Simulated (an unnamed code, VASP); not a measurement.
Two plane-wave programs on SbAs

The input INCAR:

```
SYSTEM = SbAs
PREC = Accurate
ENCUT = 400
EDIFF = 1E-6
ISMEAR = 0
SIGMA = 0.02
LREAL = .FALSE.
LASPH = .TRUE.
NELM = 120
ALGO = Normal
ISIF = 2
LWAVE = .FALSE.
LCHARG = .FALSE.
LDIPOL = .TRUE.
IDIPOL = 3
DIPOL = 0.5 0.5 0.500
GGA = PE
IVDW = 12
NBANDS = 12
GGA_COMPAT = .FALSE.
NELMDL = -8
```

The input KPOINTS:

```
Automatic mesh
0
G
  9 9 1
  0 0 0
```

Contents of POSCAR:

```
SbAs
1.0
    3.8300000000      0.0000000000      0.0000000000
   -1.9150000000      3.3168772965      0.0000000000
    0.0000000000      0.0000000000     28.0000000000
As Sb
1 1
Direct
    0.3333333333      0.6666666667      0.5406964286
    0.6666666667      0.3333333333      0.4593035714
```

Input for the unnamed code:

```yaml
crystal:
  lattice:
    - [3.83, 0.0, 0.0]
    - [-1.915, 3.3168772965, 0.0]
    - [0.0, 0.0, 28.0]
  atoms:
    - { symbol: As, position: [0.3333333333, 0.6666666667, 0.5406964286] }
    - { symbol: Sb, position: [0.6666666667, 0.3333333333, 0.4593035714] }
  periodic: [true, true, false]
basis:
  ecutwfc: 420
kpoints:
  mp_grid: { grid: [9, 9, 1] }
hamiltonian:
  xc: pbe
  dispersion: d3bj
scf:
  occupations: { method: gaussian, width: 0.02 }
output:
  forces: true
  stress: true
  eigenvalues: true
```

Alike in both runs: task single point; functional PBE; dispersion D3(BJ); k mesh 9 × 9 × 1; occupations gaussian, width 0.02 eV; no spin polarisation.

```csv
,VASP,unnamed code
version,VASP 6.6.1,unnamed code
potentials or method,"VASP PAW PBE potentials, release 64 (As, Sb), cutoff 400 eV","scalar-relativistic, plane waves, PAW"
valence electrons in the cell,10,30
```

VASP gave:

| Property | Result |
| --- | --- |
| gap on the k mesh at the Fermi level (eV) | none |
| rms of the force components (eV/Å) | 1.628 |

**Question.** Which values does the unnamed code return?

**Answer.** gap on the k mesh at the Fermi level (eV): none; rms of the force components (eV/Å): 1.624.

Atom by atom the forces differ by 0.004 eV/Å (rms over components). A gap of «none» marks a metal or a gap that the smearing closes. VASP's potentials hold 10 valence electrons a cell and the unnamed code's 30, so a difference there can come from the potentials and not from the codes.

Neither program's run includes spin-orbit coupling.

Cost of the runs:

|  | unnamed code | VASP |
| --- | --- | --- |
| wall time | 7.5 s | not given |
| run on | 1 thread | 1 core |
| processor | Intel Xeon Platinum 8375C (Ice Lake) | Intel Xeon 6975P-C (Granite Rapids) |
| launch command | `dft run input.yaml --threads 1 --pin off --max-ram 3072MiB --backend cpu --events-out ev --progress --plain --runs-dir out` | `mpirun -np 1 vasp_std > vasp.out` |

Each run was timed once on a host shared with other jobs, which can slow it. A time includes anything else that the run computed. The unnamed code was a development build. These times show the scale of the cost.
